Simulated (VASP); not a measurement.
BaTiO3, 5 atoms in the cell. It takes space group R3m (No. 160, trigonal). Conventional cell: a = 5.684 Å, b = 5.684 Å, c = 6.962 Å, α = 90.00°, β = 90.00°, γ = 120.00°. Within 3.8 Å of Ba (site symmetry 3m) lie 12 O at 2.84 Å and 8 Ti at 3.26 to 3.71 Å. Within 2.5 Å of Ti (site symmetry 3m) lie 6 O at 1.89 to 2.15 Å. Within 2.5 Å of O (site symmetry m) lie 2 Ti at 1.89 to 2.15 Å.  This cell differs from its parent crystal: atom 2 (Ti) moved +0.225 Å along Cartesian [1 1 1].

```yaml
Program: VASP 6.6.1
Task: single point
Functional: PBE
Potentials_or_basis: VASP PAW PBE potentials, release 64 (Ba_sv, Ti_sv, O)
Cutoff: 520 eV
k_mesh: 8 × 8 × 8
Occupations: gaussian, width 0.05 eV
Spin: no spin polarisation
Dipole_correction: no
Further_INCAR_settings: ALGO = Normal; EDIFF = 1e-07; NBANDS = 28
```

Potentials or basis: VASP PAW PBE potentials, release 64 (Ba_sv, Ti_sv, O).

Launch:

```sh
$ cat potpaw_PBE.64/Ba_sv/POTCAR potpaw_PBE.64/Ti_sv/POTCAR potpaw_PBE.64/O/POTCAR > POTCAR
$ mpirun -np 1 vasp_std > vasp.out
```

Hardware: 1 thread of Intel(R) Xeon(R) 6975P-C (Granite Rapids), on a shared host.

Question: Estimate the wall time of this run.

Answer: It took 2.1 min on 1 thread of Intel(R) Xeon(R) 6975P-C (Granite Rapids), on a shared host, peak memory 0.37 GiB. Counts: scf iterations 17, k points 150.
